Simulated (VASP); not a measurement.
# Al15ZnO23 (a cell with a defect) in VASP: a series of runs, part 3 of 3

VASP 6.6.1. The steps go on from the part before.

**6. Single point, PBE**

INCAR reads:

```
PREC = Accurate
ENCUT = 520
EDIFF = 1E-6
ISMEAR = -1
SIGMA = 0.01
LREAL = Auto
LASPH = T
NELM = 120
ALGO = Normal
ISIF = 2
LWAVE = F
LCHARG = F
GGA = PE
NBANDS = 122
NELECT = 194.0
GGA_COMPAT = F
```

KPOINTS reads:

```
regular mesh
0
Gamma
  1 1 1
```

POSCAR reads:

```
Al15ZnO23
1.0
    2.4039417600      1.3879164200      4.3742070900
   -4.8078835200      2.7758328500      8.7484141900
    0.0000000000     -5.5516656900      8.7484141900
Al Zn O
15 1 23
Direct
    0.6517402795      0.3364515109      0.3049948045
    0.1456778628      0.0767175612      0.0746874627
    0.3532772869      0.1720715611      0.1800202489
    0.6252386229      0.3260110668      0.8302866990
    0.8484367777      0.4296012148      0.9212907954
    0.2215631018      0.0451584969      0.5813720938
    0.3020619444      0.1685232845      0.6988340830
    0.6529503434      0.8260311593      0.3215890563
    0.8810045516      0.9207106649      0.4218410695
    0.1425908758      0.5696286421      0.0784076599
    0.3469173073      0.6806408659      0.1749124598
    0.6599981064      0.8161693172      0.8263357462
    0.8507952625      0.9220082480      0.9296376594
    0.1600579817      0.5675886395      0.5705580034
    0.3579657794      0.6711015091      0.6759650900
    0.8979759254      0.4387083875      0.4299593705
    0.4462975906      0.0214421616      0.3819413360
    0.9460831951      0.1281411870      0.2783434745
    0.0534230367      0.3616464213      0.2353911058
    0.7492204811      0.2121106715      0.0333527248
    0.5509184633      0.4777992002      0.1163891223
    0.4442501387      0.0263530636      0.8763578417
    0.9296055008      0.1289479001      0.7642636990
    0.0520306987      0.3672490737      0.7283715429
    0.3105285485      0.2548740085      0.4807719819
    0.2366845156      0.2844652507      0.9695876182
    0.5366149637      0.4710270352      0.6333486621
    0.4268766381      0.5168664271      0.3787225348
    0.9505444745      0.6463639446      0.2548747770
    0.0585267446      0.8753439779      0.2260845427
    0.7512741580      0.7150725069      0.0320445259
    0.2666162728      0.7784963959      0.4637112744
    0.5545753524      0.9783423057      0.1204063764
    0.4399210728      0.5221575414      0.8809973456
    0.9462372303      0.6267184261      0.7729632913
    0.0675429969      0.8696392942      0.7242987203
    0.7559792412      0.7127288033      0.5345451605
    0.2536544709      0.7913878445      0.9590039960
    0.5914418088      0.9688214457      0.6238612673
```

Potentials or basis: VASP PAW PBE potentials, release 64 (Al, Zn, O).

Started as:

```console
> cat potpaw_PBE.64/Al/POTCAR potpaw_PBE.64/Zn/POTCAR potpaw_PBE.64/O/POTCAR > POTCAR
> mpirun -np 1 vasp_gam > vasp.out
```

OUTCAR:

```text
PREC = Accurate
   ENCUT = 520
   EDIFF = 1E-6
   ISMEAR = -1
   LREAL = Auto
   LASPH = T
   NELM = 120
   ISIF = 2
   GGA = PE
   NELECT = 194.0

 ion  position               nearest neighbor table
   1  0.652  0.336  0.305-  21 1.81  25 1.85  18 1.87  28 1.89  19 1.90  11 2.75   3 2.81  16 3.02
                            16 3.07   5 3.15   7 3.17   9 3.36
   2  0.146  0.077  0.075-  20 1.85  30 1.89  22 1.89  33 1.97  26 1.99  18 1.99   3 2.66   9 2.78
                            13 2.83   5 2.83   7 3.13  11 3.24   3 3.24
   3  0.353  0.172  0.180-  20 1.84  19 1.84  17 1.90  33 1.95  18 1.95  26 2.07   2 2.66   8 2.77
                             4 2.80   1 2.81  10 3.24   2 3.24   6 3.32
   4  0.625  0.326  0.830-  26 1.81  27 1.85  34 1.94  23 1.95  20 2.02  24 2.02   5 2.68   7 2.72
                            15 2.76   3 2.80   5 3.19  16 3.20  13 3.29
   5  0.848  0.430  0.921-  26 1.84  21 1.85  35 1.87  34 1.95  24 1.95  20 2.09   4 2.68  14 2.81
                            10 2.83   2 2.83   1 3.15  12 3.18   4 3.19
   6  0.222  0.045  0.581-  17 1.79  39 1.82  36 1.84  23 1.94  25 2.01   7 2.50   9 2.65  13 2.83
                            16 3.13  15 3.13  12 3.29   3 3.32
[... 291 lines left out ...]
      3     -12.5714      2.00000
      4     -12.4230      2.00000
      5     -12.3476      2.00000
      6     -12.1969      2.00000
[... 101 lines left out ...]
    108      14.9394      0.00000
    109      15.0417      0.00000
 [bands above 109 left out]

------------------------ aborting loop because EDIFF is reached ----------------------------------------

  FORCE on cell =-STRESS in cart. coord.  units (eV):
  Direction    XX          YY          ZZ          XY          YZ          ZX
  --------------------------------------------------------------------------------------
  -------------------------------------------------------------------------------------
  Total        1.6884893      2.1120180     -6.0452599     -3.9992248      1.1567199      2.2057639
  in kB        7.7234448      9.6607393    -27.6520748    -18.2931528      5.2910389     10.0895495
  external PRESSURE =      -3.4226302 kB  Pullay stress =       0.0000000 kB

 VOLUME and BASIS-vectors are now :
 -----------------------------------------------------------------------------
  energy-cutoff  :      520.00
  volume of cell :      350.27
      direct lattice vectors                 reciprocal lattice vectors
     2.403941760  1.387916420  4.374207090     0.207991728  0.120084080  0.076204287
    -4.807883520  2.775832850  8.748414190    -0.103995864  0.060042040  0.038102144
     0.000000000 -5.551665690  8.748414190    -0.000000000 -0.120084080  0.038102144

 POSITION                                       TOTAL-FORCE (eV/Angst)
 -----------------------------------------------------------------------------------
     -0.05087      0.14527      8.46248        -0.004551      0.000019     -0.011718
     -0.01865      0.00050      1.96178         0.003394      0.001520     -0.006291
      0.02196     -0.03145      4.62555         0.005721      0.003526      0.006688
     -0.06439     -2.83674     12.85069         0.005576      0.003285     -0.009183
     -0.02588     -2.74464     15.52940         0.000463     -0.004352      0.012706
      0.31551     -2.79472      6.45031        -0.005961      0.000517     -0.008710
[... 31 lines left out ...]
     -3.19513     -2.77526     16.42269        -0.001007      0.012345      0.005798
     -3.23619      0.04669     16.52054         0.000715      0.005576      0.003321
 -----------------------------------------------------------------------------------
    total drift:                               -0.010088      0.000952     -0.011630

  FREE ENERGIE OF THE ION-ELECTRON SYSTEM (eV)
  ---------------------------------------------------
  free  energy   TOTEN  =      -288.6619603981 eV

  energy  without entropy=     -288.6619603981  energy(sigma->0) =     -288.66196040
```

OSZICAR:

```text
N       E                     dE             d eps       ncg     rms          rms(c)
DAV:   1     0.250906088196E+04    0.25091E+04   -0.10641E+05   244   0.170E+03
DAV:   2    -0.244060462185E+02   -0.25335E+04   -0.24193E+04   332   0.443E+02
DAV:   3    -0.311261915594E+03   -0.28686E+03   -0.28275E+03   262   0.170E+02
DAV:   4    -0.322125250736E+03   -0.10863E+02   -0.10799E+02   296   0.361E+01
DAV:   5    -0.322317768355E+03   -0.19252E+00   -0.19165E+00   296   0.511E+00    0.355E+01
DAV:   6    -0.288577857301E+03    0.33740E+02   -0.13569E+02   336   0.438E+01    0.132E+01
DAV:   7    -0.288733556204E+03   -0.15570E+00   -0.80552E+00   280   0.797E+00    0.817E+00
DAV:   8    -0.288675884362E+03    0.57672E-01   -0.12610E+00   328   0.650E+00    0.184E+00
DAV:   9    -0.288649745963E+03    0.26138E-01   -0.28286E-01   344   0.930E+00    0.854E-01
DAV:  10    -0.288661540588E+03   -0.11795E-01   -0.12027E-01   280   0.112E+00    0.521E-01
DAV:  11    -0.288661165853E+03    0.37473E-03   -0.10408E-02   344   0.741E-01    0.256E-01
DAV:  12    -0.288661817298E+03   -0.65145E-03   -0.42635E-03   344   0.373E-01    0.889E-02
DAV:  13    -0.288661975858E+03   -0.15856E-03   -0.16296E-03   328   0.543E-01    0.538E-02
DAV:  14    -0.288661964119E+03    0.11739E-04   -0.33253E-04   328   0.919E-02    0.339E-02
DAV:  15    -0.288661957598E+03    0.65203E-05   -0.13535E-04   320   0.445E-02    0.106E-02
DAV:  16    -0.288661960140E+03   -0.25415E-05   -0.93154E-06   272   0.576E-02    0.669E-03
DAV:  17    -0.288661960398E+03   -0.25821E-06   -0.59543E-06   272   0.194E-02
   1 F= -.28866196E+03 E0= -.28866196E+03  d E =-.469970E-13
```

stdout:

```text
POSCAR found type information on POSCAR AlZnO
 POSCAR found :  3 types and      39 ions
 scaLAPACK will be used
 LDA part: xc-table for (Slater+PW92), standard interpolation
 POSCAR, INCAR and KPOINTS ok, starting setup
 FFT: planning ... GRIDC
 FFT: planning ... GRID_SOFT
 FFT: planning ... GRID
 WAVECAR not read
 entering main loop
 the old and the new charge density differ
 old charge density:   195.00000 new  194.00000
    0.355E+01
```

Wall time 2.3 min (1 thread of Intel Xeon (Emerald Rapids), shared host); peak memory 0.53 GiB.

Results:

* Free energy: -288.6620 eV
* Largest force: 0.072 eV/Å

Forces in eV/Å, atoms in the order of the input:
```
Al  -0.005  0.000 -0.012
Al   0.003  0.002 -0.006
Al   0.006  0.004  0.007
Al   0.006  0.003 -0.009
Al   0.000 -0.004  0.013
Al  -0.006  0.001 -0.009
Al   0.007 -0.006  0.019
Al   0.002 -0.005 -0.017
Al  -0.006 -0.007  0.012
Al  -0.003  0.003 -0.005
Al   0.002  0.009  0.005
Al   0.002  0.002 -0.006
Al  -0.007 -0.002  0.003
Al   0.006 -0.005 -0.005
Al   0.000  0.000  0.007
Zn   0.029  0.005 -0.031
O    0.003  0.006 -0.009
O   -0.003 -0.005  0.002
O    0.006  0.003 -0.023
O    0.007 -0.008 -0.003
O    0.006  0.001 -0.004
O    0.003 -0.009  0.005
O   -0.006 -0.006  0.001
O    0.002  0.005  0.003
O    0.041  0.006  0.021
O   -0.001  0.007 -0.003
O   -0.036 -0.061  0.008
O   -0.004 -0.006  0.001
O   -0.038  0.053  0.030
O    0.002  0.003 -0.003
O    0.004 -0.014  0.002
O   -0.004  0.004  0.007
O   -0.002  0.007 -0.002
O   -0.007 -0.007 -0.002
O   -0.003  0.004  0.003
O    0.000 -0.006 -0.003
O   -0.006  0.006 -0.007
O   -0.001  0.012  0.006
O    0.001  0.006  0.003
```

Caveat: the k points lie up to 1.22 Å⁻¹ apart, too coarse for converged energies, forces and pressures; the cell carries a net charge on a neutralising background, which shifts energy and pressure; the cell is charged against a uniform background, so pressure and absolute levels hang on convention.
